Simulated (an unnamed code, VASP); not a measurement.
# One calculation of Y2Be2N, two programs

```
Y Be N
1.0
     3.54487    0.00000    0.00000
    -1.77244    3.06995    0.00000
     0.00000    0.00000    7.85546
Y Be N
2 2 1
Direct
  0.33333 0.66667 0.33221
  0.66667 0.33333 0.66779
  0.33333 0.66667 0.95246
  0.66667 0.33333 0.04754
  0.00000 0.00000 0.50000
```

Alike in both runs: functional PBE; k mesh 6 × 6 × 4; occupations gaussian, width 0.1 eV; no spin polarisation.

The unnamed code relaxed the structure, and its values are those at the end. VASP's run is a single point on that final structure, the one shown.

|  | VASP | unnamed code |
| --- | --- | --- |
| version | VASP 6.6.1 | unnamed code |
| potentials or method | VASP PAW PBE potentials, release 64 (Y_sv, Be, N) | scalar-relativistic, plane waves, PAW |
| plane-wave cutoff (eV) | 520 | 420 |
| valence electrons in the cell | 31 | 31 |

```csv
,VASP,unnamed code,unnamed code less VASP
gap on the k mesh at the Fermi level (eV),none,none,-
pressure (GPa),0.0,0.0,+0.07
```

A gap of «none» marks a metal or a gap that the smearing closes. With one functional, cell and mesh, what is left measures potentials, basis and numerics.

How long it took:

|  | unnamed code | VASP |
| --- | --- | --- |
| wall time | 20 s | not given |
| run on | 1 thread | 1 core |
| processor | Intel Xeon 6975P-C (Granite Rapids) | Intel Xeon 8259CL |
| launch command | `dft run input.yaml --threads 1 --pin off --max-ram 2560MiB --backend cpu --events-out ev --progress --plain --runs-dir out` | `mpirun -np 1 vasp_std > vasp.out` |

Each time is that of a single run on a host shared with other jobs, which can slow it. The unnamed code's time covers its whole relaxation, of 15 steps. The unnamed code was a development build. These times show the scale of the cost.
